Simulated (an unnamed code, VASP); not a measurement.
**ZnS in VASP and in the unnamed code**

```xyz
4
Lattice="3.7816 0.0000 0.0000 -1.8908 3.2750 0.0000 0.0000 0.0000 6.2097" Properties=species:S:1:pos:R:3 pbc="T T T"
Zn    0.0000    2.1833    0.0339
Zn    1.8908    1.0917    3.1387
S     0.0000    2.1833    2.3768
S     1.8908    1.0917    5.4616
```

Alike in both runs: task single point; functional PBEsol; k mesh 10 × 10 × 6; occupations gaussian, width 0.05 eV; no spin polarisation.

```csv
,VASP,unnamed code
version,VASP 6.6.1,unnamed code
potentials or method,"VASP PAW PBE potentials, release 64 (Zn, S)","scalar-relativistic, plane waves, PAW"
plane-wave cutoff (eV),520,420
valence electrons in the cell,36,36
```

The unnamed code gave:

| Quantity | Value |
| --- | --- |
| gap on the k mesh at the Fermi level (eV) | 2.16 |
| least direct gap on the mesh (eV) | 2.16 |
| pressure (GPa) | 0.0 |
| traceless stress, the component that is largest in VASP (GPa) | -0.31 |
| rms of the force components (eV/Å) | 0.062 |

Problem. What did VASP give for the same quantities?

Solution. gap on the k mesh at the Fermi level (eV): 2.17; least direct gap on the mesh (eV): 2.17; pressure (GPa): 0.2; traceless stress, the component that is largest in VASP (GPa): -0.31; rms of the force components (eV/Å): 0.063.

VASP's potentials were made for PBE, not for PBEsol. Atom by atom the forces differ by 0.001 eV/Å (rms over components).
